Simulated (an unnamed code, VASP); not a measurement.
**V in VASP and in the unnamed code**

File INCAR:

```
SYSTEM = V
  PREC = Accurate
  ENCUT = 500
  EDIFF = 1E-7
  ISMEAR = -1
  SIGMA = 0.1
  LREAL = .FALSE.
  LASPH = .TRUE.
  NELM = 120
  ALGO = Normal
  ISIF = 3
  LWAVE = .FALSE.
  LCHARG = .FALSE.
  GGA = RE
  IBRION = 2
  NSW = 80
  EDIFFG = -0.01
  GGA_COMPAT = .FALSE.
  NELMIN = 4
```

KPOINTS

```
regular mesh
0
G
  13 13 13
  0 0 0
```

POSCAR

```
V
1.0
    2.4625196618      0.0000000000      0.0000000000
    0.0000000000      2.4625196618      0.0000000000
    0.0000000000      0.0000000000      2.4625196618
V
1
Direct
    0.0000000000      0.0000000000      0.0000000000
```

Input for the unnamed code:

```yaml
crystal:
  lattice:
    - [2.4625196618, 0.0, 0.0]
    - [0.0, 2.4625196618, 0.0]
    - [0.0, 0.0, 2.4625196618]
  atoms:
    - { symbol: V, position: [0.0, 0.0, 0.0] }
hamiltonian:
  xc: revpbe
  pseudopotentials:
    kind: paw
    paw:
      V: "pseudopotentials/V.paw"
basis:
  ecutwfc: 420
  fft_grid_basis: typed
kpoints:
  mp_grid: { grid: [13, 13, 13], shift: [0, 0, 0] }
magnetization:
  spin_polarized: false
scf:
  occupations: { method: fermi_dirac, width: 0.1 }
relax:
  max_steps: 60
  f_tol: 0.01
  cell: {}
```

Alike in both runs: task relaxation of cell and atoms; functional revPBE; k mesh 13 × 13 × 13; occupations fermi-dirac, width 0.1 eV; no spin polarisation.

|  | VASP | unnamed code |
| --- | --- | --- |
| version | VASP 6.6.1 | unnamed code |
| potentials or method | VASP PAW PBE potentials, release 64 (V_sv) | plane waves (420 eV) with PAW, scalar-relativistic |
| plane-wave cutoff (eV) | 500 | 420 |
| valence electrons in the cell | 13 | 13 |

```csv
,VASP,unnamed code,unnamed code less VASP
relaxed volume (Å³/atom),14.97,14.95,-0.024
relaxed length of the cell vector where the two differ most in proportion (Å),2.465,2.463,-0.0013
```

VASP's potentials were made for PBE, not for revPBE.

Time and hardware:

|  | VASP | unnamed code |
| --- | --- | --- |
| wall time | not given | 1.1 s |
| run on | 1 core | 2 threads |
| processor | Intel Xeon 8259CL | Intel Xeon 6975P-C (Granite Rapids) |
| launch command | `mpirun -np 1 vasp_std > vasp.out` | `dft run input.yaml --threads 2 --pin off --max-ram 5120MiB --backend cpu --events-out ev --progress --plain --runs-dir out` |

Each run was timed once on a host shared with other jobs, which can slow it. The unnamed code's time covers its whole relaxation, of 3 steps. The unnamed code was a development build. These times show the scale of the cost.
